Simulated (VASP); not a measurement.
A run of VASP 6.6.1:

The input POSCAR:

```
MoS2
1.0
    1.6510943617      0.9165959367      6.1939396871
   -1.6510943617      0.9165959367      6.1939396871
    0.0000000000     -1.8331918734      6.1939396871
Mo S
1 2
Direct
   -0.0014191935     -0.0014191935      0.0028046092
    0.4167964743      0.4167964743      0.4143396204
    0.2512893859      0.2512893859      0.2495224371
```

The input INCAR.step1:

```
PREC = Accurate
ENCUT = 520
ISMEAR = 0
SIGMA = 0.01
LREAL = F
LASPH = T
NELM = 60
NBANDS = 20
GGA = PE
ALGO = Normal
EDIFF = 1E-4
LWAVE = T
LCHARG = F
```

INCAR.step2

```
PREC = Accurate
ENCUT = 520
EDIFF = 1E-6
ISMEAR = 0
SIGMA = 0.01
LREAL = F
LASPH = T
NELM = 60
ALGO = Normal
ISIF = 2
LWAVE = F
LCHARG = T
METAGGA = R2SCAN
LMIXTAU = T
LELF = T
LVHAR = T
NBANDS = 20
ISTART = 1
```

KPOINTS

```
regular mesh
0
Gamma
  10 10 10
```

Potentials or basis: VASP PAW PBE potentials, release 64 (Mo_sv, S).

Command:

```sh
$ cat potpaw_PBE.64/Mo_sv/POTCAR potpaw_PBE.64/S/POTCAR > POTCAR
$ cp INCAR.step1 INCAR
$ mpirun -np 1 vasp_std > vasp.out
$ cp INCAR.step2 INCAR
$ mpirun -np 1 vasp_std > vasp.out
```

Hardware: 1 thread of Oxide Virtual Turin-like Processor, with other jobs on the host.

Task: Estimate the wall time of this run.

Result: It took 61 min on 1 thread of Oxide Virtual Turin-like Processor, on a shared host, peak memory 0.52 GiB. Counts: k points 282.
